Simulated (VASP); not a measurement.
Crystal: HfBe2Si2.

```
Hf Be Si
1.0
     4.49334    0.00000    0.00000
    -2.24667    3.89135    0.00000
     0.00000    0.00000    4.27672
Hf Be Si
1 2 2
Direct
  0.00000 0.00000 0.50000
  0.33333 0.66667 0.50000
  0.66667 0.33333 0.50000
  0.33333 0.66667 0.00000
  0.66667 0.33333 0.00000
```

The cell was generated, and may not be a known phase.

* Program: VASP 6.6.1
* Task: relaxation of cell and atoms
* Functional: PBE
* Potentials or basis: VASP PAW PBE potentials, release 64 (Hf_pv, Be, Si)
* Cutoff: 600 eV
* k mesh: 12 × 12 × 10
* Occupations: gaussian, width 0.1 eV
* Spin: no spin polarisation

At the start: pressure -0.3 GPa; volume 14.96 Å³/atom.

Question: How do energy, volume and symmetry change on relaxing?

Answer: Over 7 steps the energy falls by 5.9 meV/atom and the volume is 14.94 Å³/atom (-0.1 %); space group P6/mmm (No. 191, to 0.1 Å) before and after.

Step by step:
```csv
step,energy change (eV),largest force (eV/Å),pressure (GPa),volume (Å³)
1,0.0000,0.0000,-0.31,74.78
2,-0.0193,0.0000,0.09,74.45
3,-0.0274,0.0000,0.94,74.00
4,-0.0281,0.0000,0.68,74.12
5,-0.0281,0.0000,0.73,74.09
6,-0.0295,0.0000,-0.21,74.92
7,-0.0297,0.0000,0.02,74.70
```

Final structure:
```cif
data_structure
_symmetry_space_group_name_H-M 'P 1'
_symmetry_Int_Tables_number 1
_cell_length_a 4.5535
_cell_length_b 4.5535
_cell_length_c 4.1601
_cell_angle_alpha 90.000
_cell_angle_beta 90.000
_cell_angle_gamma 120.000
_cell_volume 74.70
loop_
_atom_site_label
_atom_site_type_symbol
_atom_site_fract_x
_atom_site_fract_y
_atom_site_fract_z
_atom_site_occupancy
Hf1 Hf 0.00000 0.00000 0.50000 1
Be1 Be 0.33333 0.66667 0.50000 1
Be2 Be 0.66667 0.33333 0.50000 1
Si1 Si 0.33333 0.66667 0.00000 1
Si2 Si 0.66667 0.33333 0.00000 1
```

The PBE cell relaxation behind this (5 atoms in its input) took 15 min (wall time) on one MPI rank of Intel Xeon 8259CL. The command was `mpirun -np 1 vasp_std > vasp.out`. The host was shared, so the time is rough.
